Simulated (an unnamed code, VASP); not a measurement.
**Pt in VASP and in the unnamed code**

Contents of POSCAR:

```
Pt
1.0
    2.7329693145      0.0000000000      0.0000000000
   -1.3664846573      2.3668208541      0.0000000000
    0.0000000000      0.0000000000      4.8368335620
Pt
2
Direct
    0.6666666667      0.3333333333      0.7500000000
    0.3333333333      0.6666666667      0.2500000000
```

The input INCAR.step1:

```
PREC = Accurate ; ENCUT = 630
ISMEAR = 0 ; SIGMA = 0.15
LREAL = False ; LASPH = True
NELM = 120 ; NBANDS = 25
GGA = PE ; ALGO = Normal
EDIFF = 1E-5 ; LWAVE = True
LCHARG = False ; GGA_COMPAT = False
```

File INCAR.step2:

```
PREC = Accurate ; ENCUT = 630
EDIFF = 1E-6 ; ISMEAR = 0
SIGMA = 0.15 ; LREAL = False
LASPH = True ; NELM = 120
ALGO = Normal ; ISIF = 2
LWAVE = False ; LCHARG = False
METAGGA = R2SCAN ; LMIXTAU = True
NBANDS = 25 ; ISTART = 1
GGA_COMPAT = False
```

KPOINTS

```
Automatic mesh
0
Gamma
  24 24 12
```

Input for the unnamed code:

```yaml
crystal:
  lattice:
    - [2.7329693145, 0.0, 0.0]
    - [-1.3664846573, 2.3668208541, 0.0]
    - [0.0, 0.0, 4.836833562]
  atoms:
    - { symbol: Pt, position: [0.6666666667, 0.3333333333, 0.75] }
    - { symbol: Pt, position: [0.3333333333, 0.6666666667, 0.25] }
basis:
  ecutwfc: 500
kpoints:
  mp_grid: { grid: [24, 24, 12] }
hamiltonian:
  xc: r2scan
scf:
  occupations: { method: gaussian, width: 0.15 }
output:
  forces: true
  stress: true
  eigenvalues: true
```

Change from the starting cell: strain +0.000 along x and y, +0.015 along z.

Alike in both runs: task single point; functional r2SCAN; k mesh 24 × 24 × 12; occupations gaussian, width 0.15 eV; no spin polarisation.

```csv
,VASP,unnamed code
version,VASP 6.6.1,unnamed code
potentials or method,"VASP PAW PBE potentials, release 64 (Pt_sv_GW)","scalar-relativistic, plane waves, PAW"
plane-wave cutoff (eV),630,500
valence electrons in the cell,36,36
```

```csv
,VASP,unnamed code,unnamed code less VASP
gap on the k mesh at the Fermi level (eV),none,none,-
pressure (GPa),-3.9,-3.2,+0.70
"traceless stress, the component that is largest in VASP (GPa)",-2.01,-2.05,-0.042
```

VASP's potentials were made for PBE, not for r2SCAN. A gap of «none» marks a metal or a gap that the smearing closes. The functional is the same, so the differences come from potentials, cutoffs and numerics.

Spin-orbit coupling is off throughout.

Cost of the runs:

|  | VASP | unnamed code |
| --- | --- | --- |
| wall time | not given | 6.4 s |
| run on | 1 core | 2 threads |
| processor | AMD EPYC 9R45 (Zen 5) | Intel Xeon 6975P-C (Granite Rapids) |
| launch command | `mpirun -np 1 vasp_std > vasp.out` | `dft run input.yaml --threads 2 --pin off --max-ram 5120MiB --backend cpu --events-out ev --progress --plain --runs-dir out` |

Each run was timed once on a shared host, so it is rough. A time includes anything else that the run computed. The unnamed code was a development build.
